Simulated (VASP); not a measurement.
# CoNiC6N6 (Fm-3m) in VASP: single point with PBE

Aim: the single point of CoNiC6N6 with PBE.

All numbers are computed with VASP 6.6.1; they aren't measurements. Logs are shortened: lines on timing, memory, paths and dates and some standing lists are left out, and cuts for length are marked.

## (1) The cell of the first run

The structure is cubic, space group Fm-3m (No. 225). Conventional cell: a = 10.189 Å, b = 10.189 Å, c = 10.189 Å, α = 90.00°, β = 90.00°, γ = 90.00°. Within 2.5 Å of Co (site symmetry m-3m) lie 6 C at 1.92 Å. Within 2.7 Å of Ni (site symmetry m-3m) lie 6 N at 2.01 Å. Within 1.6 Å of C (site symmetry 4mm) lie 1 N at 1.17 Å. N (site symmetry 4mm) has 1 C at 1.17 Å within 1.6 Å.

## (2) Single point, PBE, collinear spin, ferromagnetic start

File INCAR:

```
SYSTEM = CoNiC6N6
  PREC = Accurate
  ENCUT = 520
  EDIFF = 1E-6
  ISMEAR = 0
  SIGMA = 0.1
  LREAL = .FALSE.
  LASPH = .TRUE.
  NELM = 150
  ALGO = Normal
  ISIF = 2
  LWAVE = .FALSE.
  LCHARG = .TRUE.
  ISPIN = 2
  MAGMOM = 3 2 0 0 0 0 0 0 0 0 0 0 0 0
  LORBIT = 11
  LMAXMIX = 4
  GGA = PE
  LELF = .TRUE.
  LVHAR = .TRUE.
  NBANDS = 54
```

File KPOINTS:

```
regular mesh
0
G
  4 4 4
  0 0 0
```

File POSCAR:

```
CoNiC6N6
1.0
    0.0000000000      5.0945000000      5.0945000000
    5.0945000000      0.0000000000      5.0945000000
    5.0945000000      5.0945000000      0.0000000000
Co Ni C N
1 1 6 6
Direct
    0.0000000000      0.0000000000      0.0000000000
    0.5000000000      0.5000000000      0.5000000000
    0.8118559200      0.1881440800      0.1881440800
    0.1881440800      0.8118559200      0.1881440800
    0.1881440800      0.1881440800      0.8118559200
    0.1881440800      0.8118559200      0.8118559200
    0.8118559200      0.1881440800      0.8118559200
    0.8118559200      0.8118559200      0.1881440800
    0.6970262000      0.3029738000      0.3029738000
    0.3029738000      0.6970262000      0.3029738000
    0.3029738000      0.3029738000      0.6970262000
    0.3029738000      0.6970262000      0.6970262000
    0.6970262000      0.3029738000      0.6970262000
    0.6970262000      0.6970262000      0.3029738000
```

Potentials or basis: VASP PAW PBE potentials, release 64 (Co, Ni, C, N).

Run with:

```console
$ cat potpaw_PBE.64/Co/POTCAR potpaw_PBE.64/Ni/POTCAR potpaw_PBE.64/C/POTCAR potpaw_PBE.64/N/POTCAR > POTCAR
$ mpirun -np 1 vasp_std > vasp.out
```

OUTCAR:

```text
SYSTEM = CoNiC6N6
   PREC = Accurate
   ENCUT = 520
   EDIFF = 1E-6
   ISMEAR = 0
   LREAL = .FALSE.
   LASPH = .TRUE.
   NELM = 150
   ISIF = 2
   ISPIN = 2
   LORBIT = 11
   GGA = PE

 ion  position               nearest neighbor table
   1  0.000  0.000  0.000-   3 1.92   4 1.92   5 1.92   6 1.92   7 1.92   8 1.92
   2  0.500  0.500  0.500-   9 2.01  10 2.01  11 2.01  12 2.01  13 2.01  14 2.01
   3  0.812  0.188  0.188-   9 1.17   1 1.92
   4  0.188  0.812  0.188-  10 1.17   1 1.92
   5  0.188  0.188  0.812-  11 1.17   1 1.92
   6  0.188  0.812  0.812-  12 1.17   1 1.92
   7  0.812  0.188  0.812-  13 1.17   1 1.92
   8  0.812  0.812  0.188-  14 1.17   1 1.92
   9  0.697  0.303  0.303-   3 1.17   2 2.01
  10  0.303  0.697  0.303-   4 1.17   2 2.01
  11  0.303  0.303  0.697-   5 1.17   2 2.01
  12  0.303  0.697  0.697-   6 1.17   2 2.01
  13  0.697  0.303  0.697-   7 1.17   2 2.01
  14  0.697  0.697  0.303-   8 1.17   2 2.01

  LATTYP: Found a face centered cubic cell.
 ALAT       =    10.1890000000

  Lattice vectors:

 A1 = (   0.0000000000,   5.0945000000,   5.0945000000)
 A2 = (   5.0945000000,   0.0000000000,   5.0945000000)
 A3 = (   5.0945000000,   5.0945000000,   0.0000000000)

Analysis of symmetry for initial positions (statically):
=====================================================================
 Subroutine PRICEL returns:
 Original cell was already a primitive cell.

 Routine SETGRP: Setting up the symmetry group for a
 face centered cubic supercell.

 Subroutine GETGRP returns: Found 48 space group operations
 (whereof 48 operations were pure point group operations)
 out of a pool of 48 trial point group operations.

The static configuration has the point symmetry O_h .

Analysis of symmetry for dynamics (positions and initial velocities):
=====================================================================
 Subroutine PRICEL returns:
 Original cell was already a primitive cell.

 Routine SETGRP: Setting up the symmetry group for a
 face centered cubic supercell.

 Subroutine GETGRP returns: Found 48 space group operations
 (whereof 48 operations were pure point group operations)
 out of a pool of 48 trial point group operations.

The dynamic configuration has the point symmetry O_h .

Analysis of structural, dynamic, and magnetic symmetry:
=====================================================================
 Subroutine PRICEL returns:
 Original cell was already a primitive cell.

 Routine SETGRP: Setting up the symmetry group for a
 face centered cubic supercell.

 Subroutine GETGRP returns: Found 48 space group operations
 (whereof 48 operations were pure point group operations)
 out of a pool of 48 trial point group operations.

The overall configuration has the point symmetry O_h .

 Subroutine INISYM returns: Found 48 space group operations
 (whereof 48 operations are pure point group operations),
 and found     1 'primitive' translations

----------------------------------------------------------------------------------------

                                     Primitive cell

  volume of cell :     264.4446

  direct lattice vectors                    reciprocal lattice vectors
     0.000000000  5.094500000  5.094500000    -0.098145058  0.098145058  0.098145058
     5.094500000  0.000000000  5.094500000     0.098145058 -0.098145058  0.098145058
     5.094500000  5.094500000  0.000000000     0.098145058  0.098145058 -0.098145058

  length of vectors
     7.204710994  7.204710994  7.204710994     0.169992228  0.169992228  0.169992228

  position of ions in fractional coordinates (direct lattice)
     0.000000000  0.000000000  0.000000000
     0.500000000  0.500000000  0.500000000
     0.811855920  0.188144080  0.188144080
     0.188144080  0.811855920  0.188144080
     0.188144080  0.188144080  0.811855920
     0.188144080  0.811855920  0.811855920
     0.811855920  0.188144080  0.811855920
     0.811855920  0.811855920  0.188144080
     0.697026200  0.302973800  0.302973800
     0.302973800  0.697026200  0.302973800
     0.302973800  0.302973800  0.697026200
     0.302973800  0.697026200  0.697026200
     0.697026200  0.302973800  0.697026200
     0.697026200  0.697026200  0.302973800

  ion indices of the primitive-cell ions
   primitive index   ion index
                 1           1
                 2           2
                 3           3
                 4           4
                 5           5
                 6           6
                 7           7
                 8           8
                 9           9
                10          10
[... 38 lines left out ...]
 -0.250000  0.250000  0.000000     12.000000
  0.500000  0.500000  0.000000      3.000000
 -0.250000  0.500000  0.250000      6.000000
   k-points           NKPTS =      8   k-points in BZ     NKDIM =      8   number of bands    NBANDS=     54
   number of dos      NEDOS =    301   number of ions     NIONS =     14
   total plane-waves  NPLWV = 157464
   dimension x,y,z NGX =    54 NGY =   54 NGZ =   54
   dimension x,y,z NGXF=   108 NGYF=  108 NGZF=  108
   ions per type =               1   1   6   6
   NGX,Y,Z   is equivalent  to a cutoff of  12.46, 12.46, 12.46 a.u.
   NGXF,Y,Z  is equivalent  to a cutoff of  24.92, 24.92, 24.92 a.u.
 SYSTEM =  CoNiC6N6
   PREC   = accura    normal or accurate (medium, high low for compatibility)
   ISTART =      0    job   : 0-new  1-cont  2-samecut
   ICHARG =      2    charge: 1-file 2-atom 10-const
   ISPIN  =      2    spin polarized calculation?
   LNONCOLLINEAR =      F non collinear calculations
   LSORBIT =      F    spin-orbit coupling
   LASPH  =      T    aspherical Exc in radial PAW
   ENCUT  =  520.0 eV  38.22 Ry    6.18 a.u.  13.40 13.40 13.40*2*pi/ulx,y,z
   NELM   =    150;   NELMIN=  2; NELMDL= -5     # of ELM steps
   EDIFF  = 0.1E-05   stopping-criterion for ELM
   LREAL  =      F    real-space projection
   EDIFFG = 0.1E-04   stopping-criterion for IOM
   NSW    =      0    number of steps for IOM
   IBRION =     -1    ionic relax: 0-MD 1-quasi-New 2-CG
   NFREE  =      0    steps in history (QN), initial steepest desc. (CG)
   ISIF   =      2    stress and relaxation
   ISYM   =      2    0-nonsym 1-usesym 2-fastsym
   POTIM  = 0.5000    time-step for ionic-motion
   TEBEG  =    0.0;   TEEND  =   0.0 temperature during run
   PSTRESS=    0.0 pullay stress
   NELECT =      73.0000    total number of electrons
   NUPDOWN=      -1.0000    fix difference up-down
   EMIN   =  10.00;   EMAX   =-10.00  energy-range for DOS
   EFERMI =   0.00;   METHOD = LEGACY
   ISMEAR =     0;   SIGMA  =   0.10  broadening in eV -4-tet -1-fermi 0-gaus
   EFERMI_NEDOS =   21; number of points for ismear=-14 and -15
   IALGO  =     38    algorithm
   IMIX   =      4    mixing-type and parameters
     AMIX     =   0.40;   BMIX     =  1.00
     AMIX_MAG =   1.60;   BMIX_MAG =  1.00
  volume/ion in A,a.u.               =      18.89       127.47
  Fermi-wavevector in a.u.,A,eV,Ry     =   1.065952  2.014357 15.459663  1.136253
  Thomas-Fermi vector in A             =   2.201520
   LORBIT       =     11    0 simple, 1 ext, 2 COOP (PROOUT), +10 PAW based schemes
   GGA     = PE    functional components
   LHFCALC =     F    Hartree Fock is set to
   AEXX    =    0.0000 exact exchange contribution
   IVDW    =     0    specifies the selected vdW correction
   LEPSILON=     F    determine dielectric tensor
   LRPA    =     F    only Hartree local field effects (RPA)
 spin polarized calculation
 Gauss-broadening in eV      SIGMA  =   0.10
  energy-cutoff  :      520.00
  volume of cell :      264.44
 maximum number of plane-waves:      7147
 NGX is ok and might be reduce to    54
   NGX = 27   NGY = 27   NGZ = 27

 number of electron      73.0000009 magnetization       0.9994502

 Free energy of the ion-electron system (eV)
  ---------------------------------------------------
  ext. energy  EPLUGINS =         0.00000000
  ---------------------------------------------------
  free energy    TOTEN  =      -111.36887824 eV

  energy without entropy =     -111.33214523  energy(sigma->0) =     -111.35051174

 E-fermi :  -2.3601     XC(G=0):  -7.0568

 val. band max:       -2.3794182021   @ k =   0.5000   0.2500   0.0000
 cond. band min:      -2.3353767175   @ k =  -0.2500   0.5000   0.2500
 fundamental gap:      0.0440414846
 Fermi energy:        -2.3600551544

 spin component 1

 k-point     1 :       0.0000    0.0000    0.0000
  band No.  band energies     occupation
      1     -18.9879      1.00000
      2     -18.6969      1.00000
      3     -18.6969      1.00000
      4     -18.6969      1.00000
      5     -18.6047      1.00000
      6     -18.6047      1.00000
[... 397 lines left out ...]
     47       3.8228      0.00000
     48       4.0160      0.00000
 Fermi energy:        -2.3600551544

 spin component 2

 k-point     1 :       0.0000    0.0000    0.0000
  band No.  band energies     occupation
      1     -18.9609      1.00000
      2     -18.6711      1.00000
      3     -18.6711      1.00000
      4     -18.6711      1.00000
      5     -18.5770      1.00000
      6     -18.5770      1.00000
[... 397 lines left out ...]
     47       3.8419      0.00000
     48       4.0412      0.00000
 [bands above 48 left out]

------------------------ aborting loop because EDIFF is reached ----------------------------------------

  FORCE on cell =-STRESS in cart. coord.  units (eV):
  Direction    XX          YY          ZZ          XY          YZ          ZX
  --------------------------------------------------------------------------------------
  -------------------------------------------------------------------------------------
  Total       -6.9424536     -6.9424536     -6.9424536     -0.0000000      0.0000000      0.0000000
  in kB      -42.0618987    -42.0618987    -42.0618987     -0.0000000      0.0000000      0.0000000
  external PRESSURE =     -42.0618987 kB  Pullay stress =       0.0000000 kB

 VOLUME and BASIS-vectors are now :
 -----------------------------------------------------------------------------
  energy-cutoff  :      520.00
  volume of cell :      264.44
      direct lattice vectors                 reciprocal lattice vectors
     0.000000000  5.094500000  5.094500000    -0.098145058  0.098145058  0.098145058
     5.094500000  0.000000000  5.094500000     0.098145058 -0.098145058  0.098145058
     5.094500000  5.094500000  0.000000000     0.098145058  0.098145058 -0.098145058

 POSITION                                       TOTAL-FORCE (eV/Angst)
 -----------------------------------------------------------------------------------
      0.00000      0.00000      0.00000        -0.000000     -0.000000     -0.000000
      5.09450      5.09450      5.09450        -0.000000     -0.000000     -0.000000
      1.91700      5.09450      5.09450        -0.176996     -0.000000     -0.000000
      5.09450      1.91700      5.09450        -0.000000     -0.176996     -0.000000
      5.09450      5.09450      1.91700        -0.000000     -0.000000     -0.176996
      8.27200      5.09450      5.09450         0.176996     -0.000000     -0.000000
      5.09450      8.27200      5.09450        -0.000000      0.176996     -0.000000
      5.09450      5.09450      8.27200        -0.000000     -0.000000      0.176996
      3.08700      5.09450      5.09450         0.284200     -0.000000     -0.000000
      5.09450      3.08700      5.09450        -0.000000      0.284200     -0.000000
      5.09450      5.09450      3.08700        -0.000000     -0.000000      0.284200
      7.10200      5.09450      5.09450        -0.284200     -0.000000     -0.000000
      5.09450      7.10200      5.09450        -0.000000     -0.284200     -0.000000
      5.09450      5.09450      7.10200        -0.000000     -0.000000     -0.284200
 -----------------------------------------------------------------------------------
    total drift:                               -0.000000      0.000000      0.000000

  FREE ENERGIE OF THE ION-ELECTRON SYSTEM (eV)
  ---------------------------------------------------
  free  energy   TOTEN  =      -111.3688782442 eV

  energy  without entropy=     -111.3321452269  energy(sigma->0) =     -111.35051174

 total charge

# of ion       s       p       d       tot
------------------------------------------
    1        0.511   0.935   7.359   8.805
    2        0.391   0.598   8.039   9.028
    3        0.945   1.612   0.000   2.557
    4        0.945   1.612   0.000   2.557
    5        0.945   1.612   0.000   2.557
    6        0.945   1.612   0.000   2.557
    7        0.945   1.612   0.000   2.557
    8        0.945   1.612   0.000   2.557
    9        1.291   2.575   0.000   3.867
   10        1.291   2.575   0.000   3.867
   11        1.291   2.575   0.000   3.867
   12        1.291   2.575   0.000   3.867
   13        1.291   2.575   0.000   3.867
   14        1.291   2.575   0.000   3.867
--------------------------------------------------
tot         14.319  26.659  15.399  56.376

 magnetization (x)

# of ion       s       p       d       tot
------------------------------------------
    1        0.001  -0.002   0.029   0.028
    2       -0.001  -0.001   0.793   0.791
    3        0.003  -0.005   0.000  -0.002
    4        0.003  -0.005   0.000  -0.002
    5        0.003  -0.005   0.000  -0.002
    6        0.003  -0.005   0.000  -0.002
    7        0.003  -0.005   0.000  -0.002
    8        0.003  -0.005   0.000  -0.002
    9        0.012   0.019   0.000   0.031
   10        0.012   0.019   0.000   0.031
   11        0.012   0.019   0.000   0.031
   12        0.012   0.019   0.000   0.031
   13        0.012   0.019   0.000   0.031
   14        0.012   0.019   0.000   0.031
--------------------------------------------------
tot          0.091   0.082   0.822   0.995
```

Wall time 16 min (1 thread of AMD EPYC 7R43 (Zen 3), shared host); peak memory 0.58 GiB.

Results:

```
Free energy                                           : -111.3689 eV
Pressure                                              : -4.2 GPa
Largest force                                         : 0.284 eV/Å
Band gap on the k mesh                                : zero (filled and empty bands overlap)
Net moment                                            : 1.00 μB per cell
Site moments                                          : Co +0.03; Ni +0.79; C -0.00; N +0.03 μB
Valence electrons inside the program's atomic spheres : Co 8.80; Ni 9.03; C 2.56; N 3.87
```

Forces on the atoms (eV/Å):
```
Co   0.000  0.000  0.000
Ni   0.000  0.000  0.000
C   -0.177  0.000  0.000
C    0.000 -0.177  0.000
C    0.000  0.000 -0.177
C    0.177  0.000  0.000
C    0.000  0.177  0.000
C    0.000  0.000  0.177
N    0.284  0.000  0.000
N    0.000  0.284  0.000
N    0.000  0.000  0.284
N   -0.284  0.000  0.000
N    0.000 -0.284  0.000
N    0.000  0.000 -0.284
```

Levels at points of the mesh, in eV from the Fermi level:
Spin up:
```tsv
k point	band 35	band 36	band 37	band 38	band 39	band 40
(0.00, 0.00, 0.00)	-0.49	-0.49	-0.20	-0.20	3.72	3.72
(0.50, 0.00, 0.00)	-0.48	-0.48	0.14	0.14	3.58	3.58
(0.50, 0.50, 0.00)	-0.32	-0.32	-0.20	-0.07	3.50	3.75
```
Spin down:
| k point | band 34 | band 35 | band 36 | band 37 | band 38 | band 39 |
| --- | --- | --- | --- | --- | --- | --- |
| (0.00, 0.00, 0.00) | -0.40 | -0.40 | -0.40 | 0.88 | 0.88 | 3.79 |
| (0.50, 0.00, 0.00) | -0.49 | -0.46 | -0.46 | 1.16 | 1.16 | 3.61 |
| (0.50, 0.50, 0.00) | -0.40 | -0.30 | -0.30 | 0.88 | 1.03 | 3.53 |

Caveat: the cell stands under tension. With open d or f shells a metallic result of PBE can be an artefact of self-interaction; +U or a hybrid may open a gap.

The gap in the log of VASP goes by the Fermi energy; the results here count the filled bands.